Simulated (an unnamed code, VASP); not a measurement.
# One calculation of Co, two programs

Contents of INCAR:

```
PREC     = Accurate       # precision mode
ENCUT    = 690            # plane-wave cutoff, eV
EDIFF    = 1E-6           # SCF threshold, eV
ISMEAR   = -1             # smearing method
SIGMA    = 0.05           # smearing width, eV
LREAL    = F              # projectors in reciprocal space
LASPH    = T              # aspherical terms in the spheres
NELM     = 200            # most SCF steps
ALGO     = Normal         # electronic algorithm
ISIF     = 2              # what is computed and relaxed
LWAVE    = F              # write WAVECAR
LCHARG   = T              # write CHGCAR
ISPIN    = 2              # spin polarisation
MAGMOM   = 0.5 0.5        # initial moments
LORBIT   = 11             # projections on sites
NUPDOWN  = 1.0            # fixed moment
LMAXMIX  = 4              # l up to which the mixer works
GGA      = PE             # functional
LELF     = T              # ELF
LVHAR    = T            
NBANDS   = 28             # bands
GGA_COMPAT= F
```

File KPOINTS:

```
regular mesh
0
Gamma
  10 10 6
```

POSCAR

```
Co
1.0
    2.4873648738      0.0000000000      0.0000000000
   -1.2436824369      2.1541211692      0.0000000000
    0.0000000000      0.0000000000      4.0632895034
Co
2
Direct
    0.3333333333      0.6666666667      0.7401390000
    0.6666666667      0.3333333333      0.2598610000
```

File input.yaml:

```yaml
crystal:
  lattice:
    - [2.4873648738, 0.0, 0.0]
    - [-1.2436824369, 2.1541211692, 0.0]
    - [0.0, 0.0, 4.0632895034]
  atoms:
    - { symbol: Co, position: [0.3333333333, 0.6666666667, 0.740139], spin: 0.5 }
    - { symbol: Co, position: [0.6666666667, 0.3333333333, 0.259861], spin: 0.5 }
hamiltonian:
  xc: pbe
  pseudopotentials: { kind: paw }
magnetization:
  spin_polarized: true
  initial_magnetization: 1.0
  spin_locking: { lock_magnetization: hard }
kpoints:
  mp_grid: { grid: [10, 10, 6] }
scf:
  occupations: { method: fermi_dirac, width: 0.05 }
  lower_state_search: "off"
output:
  forces: true
  stress: true
  eigenvalues: true
  write_density: true
  write_potential: true
  elf: true
  volumetric_format: npy
```

Alike in both runs: task single point; functional PBE; k mesh 10 × 10 × 6; occupations fermi-dirac, width 0.05 eV; collinear spin; fixed moment 1 μB.

|  | VASP | unnamed code |
| --- | --- | --- |
| version | VASP 6.6.1 | unnamed code |
| potentials or method | VASP PAW PBE potentials, release 64 (Co_sv) | unnamed-code PAW |
| plane-wave cutoff (eV) | 690 | 420 |
| valence electrons in the cell | 34 | 34 |

|  | VASP | unnamed code | unnamed code less VASP |
| --- | --- | --- | --- |
| pressure (GPa) | -11.2 | -10.0 | +1.26 |
| traceless stress, the component that is largest in VASP (GPa) | -1.32 | -1.34 | -0.020 |
| rms of the force components (eV/Å) | 0.351 | 0.352 | +0.0015 |
| net moment per atom (μB) | 0.50 | 0.50 | 0.000 |
| size of the moment on the site where the two differ most (μB) | 0.53 | 0.53 | 0.000 |

Site moments also hang on the region over which each program counts them. Atom by atom the forces differ by 0.001 eV/Å (rms over components).

Run times:

|  | VASP | unnamed code |
| --- | --- | --- |
| wall time | not given | 4.5 s |
| run on | 1 core | 2 threads |
| processor | Intel Xeon Platinum 8488C (Sapphire Rapids) | Arm Neoverse V1 |
| launch command | `mpirun -np 1 vasp_std > vasp.out` | `dft run input.yaml --threads 2 --pin off --max-ram 5632MiB --backend cpu --events-out ev --progress --plain --runs-dir out` |

Each run was timed once on a host shared with other jobs, which can slow it. A time includes anything else that the run computed. The unnamed code was a development build. These times show the scale of the cost.
